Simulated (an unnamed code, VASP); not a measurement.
# Ti2O: VASP beside the unnamed code

Contents of POSCAR:

```
Ti2O
1.0
    2.9432780955      0.0201131738     -0.0466091727
   -1.4542205283      2.5333845928      0.0388784197
   -0.0752446324      0.0290314697      4.7072549871
Ti O
2 1
Direct
    0.6755482196      0.3348340732      0.2828520726
    0.3249469338      0.6615028209      0.7101950052
    0.0014606901     -0.0158981989     -0.0027680215
```

File INCAR.step1:

```
PREC = Accurate
ENCUT = 660
ISMEAR = 0
SIGMA = 0.1
LREAL = False
LASPH = True
NELM = 120
NBANDS = 22
GGA = PE
ALGO = Normal
EDIFF = 1E-5
LWAVE = True
LCHARG = False
GGA_COMPAT = False
```

File INCAR.step2:

```
PREC = Accurate
ENCUT = 660
EDIFF = 1E-6
ISMEAR = 0
SIGMA = 0.1
LREAL = False
LASPH = True
NELM = 120
ALGO = Normal
ISIF = 2
LWAVE = False
LCHARG = False
METAGGA = R2SCAN
LMIXTAU = True
NBANDS = 22
ISTART = 1
GGA_COMPAT = False
```

File KPOINTS:

```
regular mesh
0
Gamma
  12 12 6
```

Input for the unnamed code:

```yaml
crystal:
  lattice:
    - [2.9432780955, 0.0201131738, -0.0466091727]
    - [-1.4542205283, 2.5333845928, 0.0388784197]
    - [-0.0752446324, 0.0290314697, 4.7072549871]
  atoms:
    - { symbol: Ti, position: [0.6755482196, 0.3348340732, 0.2828520726] }
    - { symbol: Ti, position: [0.3249469338, 0.6615028209, 0.7101950052] }
    - { symbol: O, position: [0.0014606901, -0.0158981989, -0.0027680215] }
basis:
  ecutwfc: 500
kpoints:
  mp_grid: { grid: [12, 12, 6] }
hamiltonian:
  xc: r2scan
scf:
  occupations: { method: gaussian, width: 0.1 }
output:
  forces: true
  stress: true
  eigenvalues: true
```

Change from the starting cell: all atoms moved at random (sigma 0.04 Å), cell strained at random (1 %).

Alike in both runs: task single point; functional r2SCAN; k mesh 12 × 12 × 6; occupations gaussian, width 0.1 eV; no spin polarisation.

|  | VASP | unnamed code |
| --- | --- | --- |
| version | VASP 6.6.1 | unnamed code |
| potentials or method | VASP PAW PBE potentials, release 64 (Ti_sv, O) | scalar-relativistic, plane waves, PAW |
| plane-wave cutoff (eV) | 660 | 500 |
| valence electrons in the cell | 30 | 30 |

```csv
,VASP,unnamed code,unnamed code less VASP
gap on the k mesh at the Fermi level (eV),none,none,-
pressure (GPa),7.7,6.8,-0.86
"traceless stress, the component that is largest in VASP (GPa)",9.31,9.24,-0.073
rms of the force components (eV/Å),0.950,0.959,+0.0085
```

VASP's potentials were made for PBE, not for r2SCAN. Atom by atom the forces differ by 0.010 eV/Å (rms over components). A gap of «none» marks a metal or a gap that the smearing closes.

How long it took:

|  | VASP | unnamed code |
| --- | --- | --- |
| wall time | not given | 112 s |
| run on | 1 core | 1 thread |
| processor | Intel Xeon Platinum 8375C (Ice Lake) | Intel Xeon at 2.5 GHz (Skylake/Cascade Lake) |
| launch command | `mpirun -np 1 vasp_std > vasp.out` | `dft run input.yaml --threads 1 --pin off --max-ram 2560MiB --backend cpu --events-out ev --progress --plain --runs-dir out` |

Each time is that of a single run on a host shared with other jobs, which can slow it. A run may also have computed things that aren't shown. The unnamed code was a development build. These times show the scale of the cost.
